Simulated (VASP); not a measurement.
A run of VASP 6.6.1:

File POSCAR:

```
Ta
1.0
    2.8879886106      0.0000000000      0.0000000000
   -1.4439943053      2.5010715026      0.0000000000
    0.0000000000      0.0000000000      5.1181138697
Ta
2
Direct
    0.6666666667      0.3333333333      0.7500000000
    0.3333333333      0.6666666667      0.2500000000
```

Contents of INCAR.step1:

```
PREC = Accurate
ENCUT = 520
ISMEAR = 0
SIGMA = 0.15
LREAL = F
LASPH = T
NELM = 60
NBANDS = 18
GGA = PE
ALGO = Normal
EDIFF = 1E-4
LWAVE = T
LCHARG = F
```

Contents of INCAR.step2:

```
PREC = Accurate
ENCUT = 520
EDIFF = 1E-6
ISMEAR = 0
SIGMA = 0.15
LREAL = F
LASPH = T
NELM = 60
ALGO = Normal
ISIF = 2
LWAVE = F
LCHARG = F
METAGGA = R2SCAN
LMIXTAU = T
NBANDS = 18
ISTART = 1
```

The input KPOINTS:

```
regular mesh
0
Gamma
  24 24 14
```

Potentials or basis: VASP PAW PBE potentials, release 64 (Ta_pv).

Launch:

```console
$ cat potpaw_PBE.64/Ta_pv/POTCAR > POTCAR
$ cp INCAR.step1 INCAR
$ mpirun -np 1 vasp_std > vasp.out
$ cp INCAR.step2 INCAR
$ mpirun -np 1 vasp_std > vasp.out
```

Hardware: 1 thread of Intel Xeon 8259CL, with other jobs on the host.

**Question.** How long does it take, and how much memory?

**Answer.** Wall time 24 min on 1 thread of Intel Xeon 8259CL, on a shared host, peak memory 0.39 GiB. Counts: k points 488.
